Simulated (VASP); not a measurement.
# ZrS2 in VASP: single point with PBE

Aim: the single point of ZrS2 with PBE.

Program: VASP 6.6.1. These are calculated values, not measurements. Logs are shortened: lines on timing, memory, paths and dates and some standing lists are left out, and cuts for length are marked.

### 1 The cell of the first run

The cell holds a slab with vacuum, 3 atoms: a = 3.742 Å, b = 3.742 Å, c = 24.660 Å, α = 90.00°, β = 90.00°, γ = 120.00°.

### 2 Single point, PBE

INCAR

```
SYSTEM = ZrS2
PREC = Accurate ; ENCUT = 400
EDIFF = 1E-6 ; ISMEAR = 0
SIGMA = 0.04 ; LREAL = .FALSE.
LASPH = .TRUE. ; NELM = 120
ALGO = Normal ; ISIF = 2
LWAVE = .FALSE. ; LCHARG = .FALSE.
LDIPOL = .TRUE. ; IDIPOL = 3
DIPOL = 0.5 0.5 0.354 ; GGA = PE
NBANDS = 19 ; GGA_COMPAT = .FALSE.
NELMDL = -8
```

KPOINTS

```
regular mesh
0
G
  12 12 1
  0 0 0
```

POSCAR

```
ZrS2
1.0
    3.7423821760      0.0000000000      0.0000000000
   -1.8711910880      3.2409980351      0.0000000000
    0.0000000000      0.0000000000     24.6600000000
S Zr
2 1
Direct
    0.3333333333      0.6666666667      0.2959119095
    0.6666666667      0.3333333333      0.4111721039
    0.0000000000      0.0000000000      0.3535350284
```

Potentials or basis: VASP PAW PBE potentials, release 64 (S, Zr_sv).

On the command line:

```console
$ cat potpaw_PBE.64/S/POTCAR potpaw_PBE.64/Zr_sv/POTCAR > POTCAR
$ mpirun -np 1 vasp_std > vasp.out
```

OUTCAR:

```text
SYSTEM = ZrS2
   PREC = Accurate
   ENCUT = 400
   EDIFF = 1E-6
   ISMEAR = 0
   LREAL = .FALSE.
   LASPH = .TRUE.
   NELM = 120
   ISIF = 2
   GGA = PE
   NELMDL = -8

 ion  position               nearest neighbor table
   1  0.333  0.667  0.296-   3 2.59   3 2.59   3 2.59
   2  0.667  0.333  0.411-   3 2.59   3 2.59   3 2.59
   3  0.000  0.000  0.354-   1 2.59   1 2.59   1 2.59   2 2.59   2 2.59   2 2.59

  LATTYP: Found a hexagonal cell.
 ALAT       =     3.7423821760
 C/A-ratio  =     6.5893858084

  Lattice vectors:

 A1 = (   3.7423821760,   0.0000000000,   0.0000000000)
 A2 = (  -1.8711910880,   3.2409980351,   0.0000000000)
 A3 = (   0.0000000000,   0.0000000000,  24.6600000000)

Analysis of symmetry for initial positions (statically):
=====================================================================
 Subroutine PRICEL returns:
 Original cell was already a primitive cell.

 Routine SETGRP: Setting up the symmetry group for a
 hexagonal supercell.

 Subroutine GETGRP returns: Found  6 space group operations
 (whereof  6 operations were pure point group operations)
 out of a pool of 24 trial point group operations.

The static configuration has the point symmetry C_3v.

Analysis of symmetry for dynamics (positions and initial velocities):
=====================================================================
 Subroutine PRICEL returns:
 Original cell was already a primitive cell.

 Routine SETGRP: Setting up the symmetry group for a
 hexagonal supercell.

 Subroutine GETGRP returns: Found  6 space group operations
 (whereof  6 operations were pure point group operations)
 out of a pool of 24 trial point group operations.

The dynamic configuration has the point symmetry C_3v.

 Subroutine INISYM returns: Found  6 space group operations
 (whereof  6 operations are pure point group operations),
 and found     1 'primitive' translations

----------------------------------------------------------------------------------------

                                     Primitive cell

  volume of cell :     299.1025

  direct lattice vectors                    reciprocal lattice vectors
     3.742382176  0.000000000  0.000000000     0.267209481  0.154273466  0.000000000
    -1.871191088  3.240998035  0.000000000     0.000000000  0.308546932  0.000000000
     0.000000000  0.000000000 24.660000000     0.000000000  0.000000000  0.040551500

  length of vectors
     3.742382176  3.742382176 24.660000000     0.308546932  0.308546932  0.040551500

  position of ions in fractional coordinates (direct lattice)
     0.333333333  0.666666667  0.295911909
     0.666666667  0.333333333  0.411172104
     0.000000000  0.000000000  0.353535028

  ion indices of the primitive-cell ions
   primitive index   ion index
                 1           1
                 2           2
                 3           3

----------------------------------------------------------------------------------------

 KPOINTS: regular mesh

Automatic generation of k-mesh.
 Grid dimensions read from file:
 generate k-points for:   12   12    1

 Generating k-lattice:

  Cartesian coordinates                     Fractional coordinates (reciprocal lattice)
     0.022267457  0.012856122  0.000000000     0.083333333  0.000000000  0.000000000
     0.000000000  0.025712244  0.000000000     0.000000000  0.083333333  0.000000000
     0.000000000  0.000000000  0.040551500     0.000000000  0.000000000  1.000000000

  Length of vectors
     0.025712244  0.025712244  0.040551500

  Shift w.r.t. Gamma in fractional coordinates (k-lattice)
     0.000000000  0.000000000  0.000000000

 Subroutine IBZKPT returns following result:
 ===========================================

 Found     19 irreducible k-points:

 Following reciprocal coordinates:
            Coordinates               Weight
  0.000000  0.000000  0.000000      1.000000
  0.083333  0.000000  0.000000      6.000000
  0.166667  0.000000  0.000000      6.000000
  0.250000  0.000000  0.000000      6.000000
  0.333333  0.000000  0.000000      6.000000
  0.416667  0.000000  0.000000      6.000000
[... 11 lines left out ...]
  0.333333  0.250000  0.000000     12.000000
  0.333333  0.333333  0.000000      2.000000
   k-points           NKPTS =     19   k-points in BZ     NKDIM =     19   number of bands    NBANDS=     19
   number of dos      NEDOS =    301   number of ions     NIONS =      3
   total plane-waves  NPLWV =  93312
   dimension x,y,z NGX =    24 NGY =   24 NGZ =  162
   dimension x,y,z NGXF=    48 NGYF=   48 NGZF=  324
   ions per type =               2   1
   NGX,Y,Z   is equivalent  to a cutoff of  10.66, 10.66, 10.92 a.u.
   NGXF,Y,Z  is equivalent  to a cutoff of  21.32, 21.32, 21.84 a.u.
 SYSTEM =  ZrS2
   PREC   = accura    normal or accurate (medium, high low for compatibility)
   ISTART =      0    job   : 0-new  1-cont  2-samecut
   ICHARG =      2    charge: 1-file 2-atom 10-const
   ISPIN  =      1    spin polarized calculation?
   LNONCOLLINEAR =      F non collinear calculations
   LSORBIT =      F    spin-orbit coupling
   LASPH  =      T    aspherical Exc in radial PAW
   ENCUT  =  400.0 eV  29.40 Ry    5.42 a.u.   6.10  6.10 40.21*2*pi/ulx,y,z
   NELM   =    120;   NELMIN=  2; NELMDL= -8     # of ELM steps
   EDIFF  = 0.1E-05   stopping-criterion for ELM
   LREAL  =      F    real-space projection
   EDIFFG = 0.1E-04   stopping-criterion for IOM
   NSW    =      0    number of steps for IOM
   IBRION =     -1    ionic relax: 0-MD 1-quasi-New 2-CG
   NFREE  =      0    steps in history (QN), initial steepest desc. (CG)
   ISIF   =      2    stress and relaxation
   ISYM   =      2    0-nonsym 1-usesym 2-fastsym
   POTIM  = 0.5000    time-step for ionic-motion
   TEBEG  =    0.0;   TEEND  =   0.0 temperature during run
   PSTRESS=    0.0 pullay stress
   NELECT =      24.0000    total number of electrons
   NUPDOWN=      -1.0000    fix difference up-down
   EMIN   =  10.00;   EMAX   =-10.00  energy-range for DOS
   EFERMI =   0.00;   METHOD = LEGACY
   ISMEAR =     0;   SIGMA  =   0.04  broadening in eV -4-tet -1-fermi 0-gaus
   EFERMI_NEDOS =   21; number of points for ismear=-14 and -15
   IALGO  =     38    algorithm
   IMIX   =      4    mixing-type and parameters
     AMIX     =   0.40;   BMIX     =  1.00
     AMIX_MAG =   1.60;   BMIX_MAG =  1.00
  volume/ion in A,a.u.               =      99.70       672.81
  Fermi-wavevector in a.u.,A,eV,Ry     =   0.706109  1.334353  6.783733  0.498590
  Thomas-Fermi vector in A             =   1.791801
   LORBIT       =      0    0 simple, 1 ext, 2 COOP (PROOUT), +10 PAW based schemes
   GGA     = PE    functional components
   LHFCALC =     F    Hartree Fock is set to
   AEXX    =    0.0000 exact exchange contribution
   IVDW    =     0    specifies the selected vdW correction
   LEPSILON=     F    determine dielectric tensor
   LRPA    =     F    only Hartree local field effects (RPA)
 non-spin polarized calculation
 Gauss-broadening in eV      SIGMA  =   0.04
  energy-cutoff  :      400.00
  volume of cell :      299.10
 maximum number of plane-waves:      5480
   NGX = 13   NGY = 13   NGZ = 81

 dipolmoment           0.000000      0.000000     -0.000002 electrons x Angstroem

 number of electron      23.9999995 magnetization

 dipolmoment           0.000000      0.000000      0.000073 electrons x Angstroem

 Free energy of the ion-electron system (eV)
  ---------------------------------------------------
  ext. energy  EPLUGINS =         0.00000000
  ---------------------------------------------------
  free energy    TOTEN  =       -21.41800148 eV

  energy without entropy =      -21.41800148  energy(sigma->0) =      -21.41800148

 E-fermi :  -3.7680     XC(G=0):  -2.6135

 val. band max:       -4.0405618992   @ k =   0.0000   0.0000   0.0000
 cond. band min:      -2.6777829918   @ k =   0.5000   0.0000   0.0000
 fundamental gap:      1.3627789074
 Fermi energy:        -3.7680232138

 k-point     1 :       0.0000    0.0000    0.0000
  band No.  band energies     occupation
      1     -52.9582      2.00000
      2     -31.0005      2.00000
      3     -30.8613      2.00000
      4     -30.8613      2.00000
      5     -16.2432      2.00000
      6     -15.0965      2.00000
[... 11 lines left out ...]
     18       1.5232      0.00000
     19       2.1025      0.00000

 k-point     2 :       0.0833    0.0000    0.0000
  band No.  band energies     occupation
      1     -52.9573      2.00000
      2     -30.9974      2.00000
      3     -30.8759      2.00000
      4     -30.8645      2.00000
      5     -16.1778      2.00000
      6     -15.1096      2.00000
[... 11 lines left out ...]
     18       1.7240      0.00000
     19       2.2561      0.00000

 k-point     3 :       0.1667    0.0000    0.0000
  band No.  band energies     occupation
      1     -52.9546      2.00000
      2     -30.9893      2.00000
      3     -30.9154      2.00000
      4     -30.8730      2.00000
      5     -15.9960      2.00000
      6     -15.1437      2.00000
[... 11 lines left out ...]
     18       2.2086      0.00000
     19       2.6031      0.00000

 k-point     4 :       0.2500    0.0000    0.0000
  band No.  band energies     occupation
      1     -52.9511      2.00000
      2     -30.9797      2.00000
      3     -30.9668      2.00000
      4     -30.8847      2.00000
      5     -15.7441      2.00000
      6     -15.1805      2.00000
[... 11 lines left out ...]
     18       2.7334      0.00000
     19       3.0710      0.00000

 k-point     5 :       0.3333    0.0000    0.0000
  band No.  band energies     occupation
      1     -52.9475      2.00000
      2     -31.0221      2.00000
      3     -30.9657      2.00000
      4     -30.8962      2.00000
      5     -15.5221      2.00000
      6     -15.1675      2.00000
[... 11 lines left out ...]
     18       2.8072      0.00000
     19       3.6565      0.00000

 k-point     6 :       0.4167    0.0000    0.0000
  band No.  band energies     occupation
      1     -52.9449      2.00000
      2     -31.0600      2.00000
      3     -30.9575      2.00000
      4     -30.9047      2.00000
      5     -15.4460      2.00000
      6     -15.0546      2.00000
[... 11 lines left out ...]
     18       2.5686      0.00000
     19       3.4127      0.00000

 k-point     7 :       0.5000    0.0000    0.0000
  band No.  band energies     occupation
      1     -52.9439      2.00000
      2     -31.0738      2.00000
      3     -30.9544      2.00000
      4     -30.9078      2.00000
      5     -15.4400      2.00000
      6     -14.9869      2.00000
[... 11 lines left out ...]
     18       2.4659      0.00000
     19       3.2181      0.00000

 k-point     8 :       0.0833    0.0833    0.0000
  band No.  band energies     occupation
      1     -52.9555      2.00000
      2     -30.9918      2.00000
      3     -30.9022      2.00000
      4     -30.8711      2.00000
      5     -16.0539      2.00000
      6     -15.1334      2.00000
[... 146 lines left out ...]
 k-point    15 :       0.3333    0.1667    0.0000
  band No.  band energies     occupation
      1     -52.9439      2.00000
      2     -31.0459      2.00000
      3     -30.9553      2.00000
      4     -30.9357      2.00000
      5     -15.3322      2.00000
      6     -15.1060      2.00000
[... 11 lines left out ...]
     18       3.4860      0.00000
     19       4.0228      0.00000

 k-point    16 :       0.4167    0.1667    0.0000
  band No.  band energies     occupation
      1     -52.9431      2.00000
      2     -31.0550      2.00000
      3     -30.9521      2.00000
      4     -30.9419      2.00000
      5     -15.3338      2.00000
      6     -15.0411      2.00000
[... 11 lines left out ...]
     18       3.4443      0.00000
     19       3.8617      0.00000

 k-point    17 :       0.2500    0.2500    0.0000
  band No.  band energies     occupation
      1     -52.9439      2.00000
      2     -31.0324      2.00000
      3     -30.9578      2.00000
      4     -30.9471      2.00000
      5     -15.2285      2.00000
      6     -15.2133      2.00000
[... 11 lines left out ...]
     18       3.9768      0.00000
     19       4.1846      0.00000

 k-point    18 :       0.3333    0.2500    0.0000
  band No.  band energies     occupation
      1     -52.9426      2.00000
      2     -31.0339      2.00000
      3     -30.9720      2.00000
      4     -30.9507      2.00000
      5     -15.2342      2.00000
      6     -15.1109      2.00000
[... 11 lines left out ...]
     18       4.1659      0.00000
     19       4.4936      0.00000

 k-point    19 :       0.3333    0.3333    0.0000
  band No.  band energies     occupation
      1     -52.9422      2.00000
      2     -31.0072      2.00000
      3     -31.0072      2.00000
      4     -30.9494      2.00000
      5     -15.1560      2.00000
      6     -15.1549      2.00000
[... 11 lines left out ...]
     18       4.6917      0.00000
     19       4.9950      0.00000

------------------------ aborting loop because EDIFF is reached ----------------------------------------

 vacuum level on the upper side and lower side of the slab       (xc-potential included)        -0.015        -0.016

  FORCE on cell =-STRESS in cart. coord.  units (eV):
  Direction    XX          YY          ZZ          XY          YZ          ZX
  --------------------------------------------------------------------------------------
  -------------------------------------------------------------------------------------
  Total       -1.0221256     -1.0221256     -0.0209313      0.0000000      0.0000000     -0.0000000
  in kB       -5.4751353     -5.4751353     -0.1121211      0.0000000      0.0000000     -0.0000000
  external PRESSURE =      -3.6874639 kB  Pullay stress =       0.0000000 kB

 VOLUME and BASIS-vectors are now :
 -----------------------------------------------------------------------------
  energy-cutoff  :      400.00
  volume of cell :      299.10
      direct lattice vectors                 reciprocal lattice vectors
     3.742382176  0.000000000  0.000000000     0.267209481  0.154273466  0.000000000
    -1.871191088  3.240998035  0.000000000     0.000000000  0.308546932  0.000000000
     0.000000000  0.000000000 24.660000000     0.000000000  0.000000000  0.040551500

 POSITION                                       TOTAL-FORCE (eV/Angst)
 -----------------------------------------------------------------------------------
     -0.00000      2.16067      7.29719        -0.000000      0.000000     -0.008738
      1.87119      1.08033     10.13950         0.000000     -0.000000      0.006283
      0.00000      0.00000      8.71817        -0.000000     -0.000000      0.002455
 -----------------------------------------------------------------------------------
    total drift:                               -0.000000      0.000000      0.000007

  FREE ENERGIE OF THE ION-ELECTRON SYSTEM (eV)
  ---------------------------------------------------
  free  energy   TOTEN  =       -21.4180014834 eV

  energy  without entropy=      -21.4180014834  energy(sigma->0) =      -21.41800148

 vacuum level on the upper side and lower side of the slab         2.442         2.442
```

Wall time 2 min (1 thread of Intel Xeon 8481C, shared host); peak memory 0.31 GiB.

What came out:

| Property | Result |
| --- | --- |
| Free energy | -21.4180 eV |
| Largest force | 0.009 eV/Å |
| Band gap on the k mesh | 1.36 eV (least direct gap 1.71 eV) |

Forces in eV/Å, atoms in the order of the input:
```
S    0.000  0.000 -0.009
S    0.000  0.000  0.006
Zr   0.000  0.000  0.002
```

Levels at points of the mesh, in eV from the valence-band top:
```tsv
k point	band 9	band 10	band 11	band 12	band 13	band 14	band 15	band 16
(0.00, 0.00, 0.00)	-2.61	-0.63	0.00	0.00	1.71	1.71	2.75	5.29
(0.50, 0.00, 0.00)	-2.30	-1.99	-0.99	-0.94	1.36	3.26	3.46	5.57
```
